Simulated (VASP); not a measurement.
TaN, 2 atoms in the cell. Symmetry: P3m1, No. 156, trigonal system. Conventional cell: a = 2.938 Å, b = 2.938 Å, c = 2.883 Å, α = 90.00°, β = 90.00°, γ = 120.00°. Ta (site symmetry 3m) has 6 N at 2.16 to 2.29 Å and 8 Ta at 2.88 to 2.94 Å within 3.0 Å. N (site symmetry 3m) has 6 Ta at 2.16 to 2.29 Å and 8 N at 2.88 to 2.94 Å within 3.0 Å.  This cell differs from its parent crystal: atom 2 (N) moved by (+0.000, -0.100) A along y and z.

| Item | Value |
| --- | --- |
| Program | VASP 6.6.1 |
| Task | single point |
| Functional | r2SCAN |
| Potentials or basis | VASP PAW PBE potentials, release 64 (Ta_pv, N) |
| Cutoff | 520 eV |
| k mesh | 18 × 18 × 16 |
| Occupations | gaussian, width 0.15 eV |
| Spin | no spin polarisation |
| Dipole correction | no |
| Further INCAR settings | ALGO = Normal; EDIFF = 1e-06; NBANDS = 15 |

Potentials or basis: VASP PAW PBE potentials, release 64 (Ta_pv, N).

Command:

```sh
$ cat potpaw_PBE.64/Ta_pv/POTCAR potpaw_PBE.64/N/POTCAR > POTCAR
$ cp INCAR.step1 INCAR
$ mpirun -np 1 vasp_std > vasp.out
$ cp INCAR.step2 INCAR
$ mpirun -np 1 vasp_std > vasp.out
```

Hardware: 1 thread of Intel Xeon 8259CL, with other jobs on the host.

Question: How long does it take, and how much memory?

Answer: Run time: 9.4 min on 1 thread of Intel Xeon 8259CL, with other jobs on the host, peak memory 0.29 GiB. Counts: k points 522.
